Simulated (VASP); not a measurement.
Runs of VASP 6.6.1 on ZnO. The structure is that of space group P6_3mc (No. 186), or close to it. The cells are those of the table. 

```tsv
task	cell	k mesh	cutoff (eV)	gap on the mesh (eV)	pressure (GPa)
relaxation of the atoms	atoms relaxed from a = 3.249, b = 3.249, c = 5.206 Å, angles 90.0, 90.0, 120.0°, 4 atoms	9 × 9 × 6	520	(b)	5.9
relaxation of shape and atoms at fixed volume	relaxed from a = 3.385, b = 3.385, c = 5.464 Å, angles 90.0, 90.0, 120.0°, 4 atoms	9 × 9 × 6	600	(a)	-9.5
single point	a = 3.279, b = 3.279, c = 5.293 Å, angles 90.0, 90.0, 120.0°, 4 atoms	6 × 6 × 4	600	0.73	0.7
relaxation of shape and atoms at fixed volume	relaxed from a = 3.312, b = 3.312, c = 5.346 Å, angles 90.0, 90.0, 120.0°, 4 atoms	9 × 9 × 6	600	0.68	-2.9
```

Alike in all rows: level PBE; potentials or basis VASP PAW PBE potentials, release 64 (Zn, O); no spin polarisation; smearing gaussian 0.02 eV.

Question: Fill in the values left out.

Answer: (a) 0.58; (b) 0.79.

Caveats: semilocal functionals underestimate gaps, and a narrow one can read as zero; the relaxation stopped at its first step, so nothing moved (at least some runs).

Time and hardware: 4 timed runs behind this (inputs of 4 atoms) took 31 to 37 s of wall time each, on one MPI rank of Intel Xeon (Emerald Rapids) or Intel Xeon 6975P-C (Granite Rapids). The hosts were shared with other jobs.
